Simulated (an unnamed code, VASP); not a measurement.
ZrF2: VASP beside the unnamed code

The input INCAR:

```
SYSTEM = ZrF2
ALGO = Normal ; EDIFF = 1E-6
EDIFFG = -0.025 ; ENCUT = 600
GGA = PE ; IBRION = 2
ISIF = 3 ; ISMEAR = 0
LASPH = .True. ; LCHARG = .False.
LREAL = .False. ; LWAVE = .False.
NELM = 100 ; NSW = 80
PREC = Accurate ; SIGMA = 0.2
```

KPOINTS

```
k-points
0
Gamma
  8 4 4
  0 0 0
```

File POSCAR:

```
ZrF2
1.0
    0.0419123660     -2.8828726474      0.0189981552
   -5.7685188943      0.0838247320      0.0786723975
    0.0814832215      0.0393538505     -5.9820378113
Zr F
2 4
Direct
    0.0222683584      0.4597620327     -0.0278404079
    0.0279420823      0.0210020049     -0.0033996993
    0.4951730492      0.7883673002      0.7818105891
    0.4569632679      0.2478498683      0.8049975331
    0.5365443348      0.7516453207      0.1989251193
    0.4611089075      0.2313734732      0.2455068657
```

Input for the unnamed code:

```yaml
crystal:
  lattice:
    - [0.041912366, -2.8828726474, 0.0189981552]
    - [-5.7685188943, 0.083824732, 0.0786723975]
    - [0.0814832215, 0.0393538505, -5.9820378113]
  atoms:
    - { symbol: Zr, position: [0.0222683584, 0.4597620327, -0.0278404079] }
    - { symbol: Zr, position: [0.0279420823, 0.0210020049, -0.0033996993] }
    - { symbol: F, position: [0.4951730492, 0.7883673002, 0.7818105891] }
    - { symbol: F, position: [0.4569632679, 0.2478498683, 0.8049975331] }
    - { symbol: F, position: [0.5365443348, 0.7516453207, 0.1989251193] }
    - { symbol: F, position: [0.4611089075, 0.2313734732, 0.2455068657] }
basis:
  ecutwfc: 420
kpoints:
  mp_grid: { grid: [8, 4, 4] }
hamiltonian:
  xc: pbe
scf:
  occupations: { method: gaussian, width: 0.2 }
  lower_state_search: "off"
output:
  forces: true
  stress: true
  eigenvalues: true
relax:
  adjacent_minimum: "off"
  f_tol: 0.025
  max_steps: 60
  cell: { stress_tol: 0.25 }
```

Change from the starting cell: cell x2, atoms moved at random (sigma 0.15 Å) and cell strained at random (1.5 %), then relaxed without symmetry.

Alike in both runs: task relaxation of cell and atoms; functional PBE; k mesh 8 × 4 × 4; occupations gaussian, width 0.2 eV; no spin polarisation.

|  | VASP | unnamed code |
| --- | --- | --- |
| version | VASP 6.6.1 | unnamed code |
| potentials or method | VASP PAW PBE potentials, release 64 (Zr_sv, F), cutoff 600 eV | scalar-relativistic, plane waves, PAW |
| valence electrons in the cell | 52 | 52 |

```tsv
	VASP	unnamed code	unnamed code less VASP
relaxed volume (Å³/atom)	15.79	16.47	+0.679
relaxed length of the cell vector where the two differ most in proportion (Å)	6.069	5.760	-0.3096
```

How long it took:

- unnamed code: 216 s of wall time on 1 thread of an Arm Neoverse V1, started by `dft run input.yaml --threads 1 --pin off --max-ram 2048MiB --backend cpu --events-out ev --progress --plain --runs-dir out`.

Each run was timed once on a host shared with other jobs, which can slow it. The unnamed code's time covers its whole relaxation, of 9 steps. The unnamed code was a development build. These times show the scale of the cost.
